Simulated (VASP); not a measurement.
Write the native input for VASP 6.6.1 that does the following.

```yaml
Task: relaxation of cell and atoms
Functional: r2SCAN
Potentials_or_basis: VASP PAW PBE potentials, release 64 (Na_pv, F)
Cutoff: 600 eV
k_mesh: 6 × 6 × 6
Occupations: fermi-dirac, width 0.02 eV
Spin: no spin polarisation
Dipole_correction: no
Further_INCAR_settings: ALGO = Normal; EDIFF = 1e-06; IBRION = 2; EDIFFG = -0.005; NSW = 80; ISIF = 3
```

NaF:

```
CELL_PARAMETERS angstrom
3.94050 0.00000 0.00000
-1.97025 3.41257 0.00000
0.00000 0.00000 4.65634
ATOMIC_POSITIONS crystal
Na 0.33333 0.66667 0.25000
Na 0.66667 0.33333 0.75000
F 0.66667 0.33333 0.25000
F 0.33333 0.66667 0.75000
```

The input as run:

POSCAR

```
NaF
1.0
    3.9405010189      0.0000000000      0.0000000000
   -1.9702505094      3.4125739860      0.0000000000
    0.0000000000      0.0000000000      4.6563376348
Na F
2 2
Direct
    0.3333333333      0.6666666667      0.2500000000
    0.6666666667      0.3333333333      0.7500000000
    0.6666666667      0.3333333333      0.2500000000
    0.3333333333      0.6666666667      0.7500000000
```

INCAR.step1

```
PREC = Accurate
ENCUT = 600
ISMEAR = -1
SIGMA = 0.02
LREAL = F
LASPH = T
NELM = 80
GGA = PE
ALGO = Normal
EDIFF = 1E-4
LWAVE = T
LCHARG = F
```

INCAR.step2

```
PREC = Accurate
ENCUT = 600
EDIFF = 1E-6
ISMEAR = -1
SIGMA = 0.02
LREAL = F
LASPH = T
NELM = 80
ALGO = Normal
ISIF = 3
LWAVE = F
LCHARG = F
METAGGA = R2SCAN
LMIXTAU = T
IBRION = 2
NSW = 80
EDIFFG = -0.005
ISTART = 1
```

KPOINTS

```
Automatic mesh
0
Gamma
  6 6 6
```

Potentials or basis: VASP PAW PBE potentials, release 64 (Na_pv, F).

Command:

```console
$ cat potpaw_PBE.64/Na_pv/POTCAR potpaw_PBE.64/F/POTCAR > POTCAR
$ cp INCAR.step1 INCAR
$ mpirun -np 1 vasp_std > vasp.out
$ cp INCAR.step2 INCAR
$ mpirun -np 1 vasp_std > vasp.out
```

It gave:

```yaml
Relaxed_volume: 14.51 Å³/atom
Relaxed_cell: a = 3.848 Å, b = 3.848 Å, c = 4.526 Å, α = 90.00°, β = 90.00°, γ = 120.00°
Space_group_after_relaxing_to_0.1_Å: P6_3/mmc (No. 194)
Energy_gained_by_relaxing: 11.5 meV/atom
Ionic_steps: 8
Pressure_after_relaxing: 0.0 GPa
Band_gap_on_the_k_mesh: 6.40 eV
```

Caveat: the PAW data sets were made with another functional, which shifts forces and pressure a little.

Wall time 8.1 min on 1 thread of Intel(R) Xeon(R) Platinum 8488C (Sapphire Rapids), with other jobs on the host, peak memory 0.22 GiB.
